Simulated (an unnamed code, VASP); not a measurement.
# Cs4Ti: VASP beside the unnamed code

The input INCAR:

```
ALGO = Normal
EDIFF = 1E-6
ENCUT = 520
GGA = PE
ISIF = 2
ISMEAR = 0
LASPH = True
LCHARG = True
LELF = True
LREAL = False
LVHAR = True
LWAVE = False
NBANDS = 32
NELM = 80
PREC = Accurate
SIGMA = 0.1
```

Contents of KPOINTS:

```
k-points
0
Gamma
  4 4 4
```

File POSCAR:

```
Cs4Ti
1.0
    0.0000000000      5.1131045700      5.1131045700
    5.1131045700      0.0000000000      5.1131045700
    5.1131045700      5.1131045700      0.0000000000
Cs Ti
4 1
Direct
    0.1221335000      0.1221335000      0.1221335000
    0.1221335000      0.1221335000      0.6335994900
    0.1221335000      0.6335994900      0.1221335000
    0.6335994900      0.1221335000      0.1221335000
    0.7500000000      0.7500000000      0.7500000000
```

Input for the unnamed code:

```yaml
crystal:
  lattice:
    - [0.0, 5.11310457, 5.11310457]
    - [5.11310457, 0.0, 5.11310457]
    - [5.11310457, 5.11310457, 0.0]
  atoms:
    - { symbol: Cs, position: [0.1221335, 0.1221335, 0.1221335] }
    - { symbol: Cs, position: [0.1221335, 0.1221335, 0.63359949] }
    - { symbol: Cs, position: [0.1221335, 0.63359949, 0.1221335] }
    - { symbol: Cs, position: [0.63359949, 0.1221335, 0.1221335] }
    - { symbol: Ti, position: [0.75, 0.75, 0.75] }
basis:
  ecutwfc: 420
kpoints:
  mp_grid: { grid: [4, 4, 4] }
hamiltonian:
  xc: pbe
scf:
  occupations: { method: gaussian, width: 0.1 }
  lower_state_search: "off"
output:
  forces: true
  stress: true
  eigenvalues: true
```

Alike in both runs: task single point; functional PBE; k mesh 4 × 4 × 4; occupations gaussian, width 0.1 eV; no spin polarisation.

|  | VASP | unnamed code |
| --- | --- | --- |
| version | VASP 6.6.1 | unnamed code |
| potentials or method | VASP PAW PBE potentials, release 64 (Cs_sv, Ti_sv) | scalar-relativistic, plane waves, PAW |
| plane-wave cutoff (eV) | 520 | 420 |
| valence electrons in the cell | 48 | 48 |

|  | VASP | unnamed code | unnamed code less VASP |
| --- | --- | --- | --- |
| gap on the k mesh at the Fermi level (eV) | none | none | - |
| pressure (GPa) | 2.6 | 2.5 | -0.09 |
| rms of the force components (eV/Å) | 0.227 | 0.215 | -0.0113 |

Atom by atom the forces differ by 0.011 eV/Å (rms over components). A gap of «none» marks a metal or a gap that the smearing closes.

Spin-orbit coupling is off throughout.

Cost of the runs:

- unnamed code: 5.7 s of wall time on 1 thread of an Arm Neoverse V2, started by `dft run input.yaml --threads 1 --pin off --max-ram 2560MiB --backend cpu --events-out ev --progress --plain --runs-dir out`.

Each run was timed once on a host shared with other jobs, which can slow it. A time includes anything else that the run computed. The unnamed code was a development build.
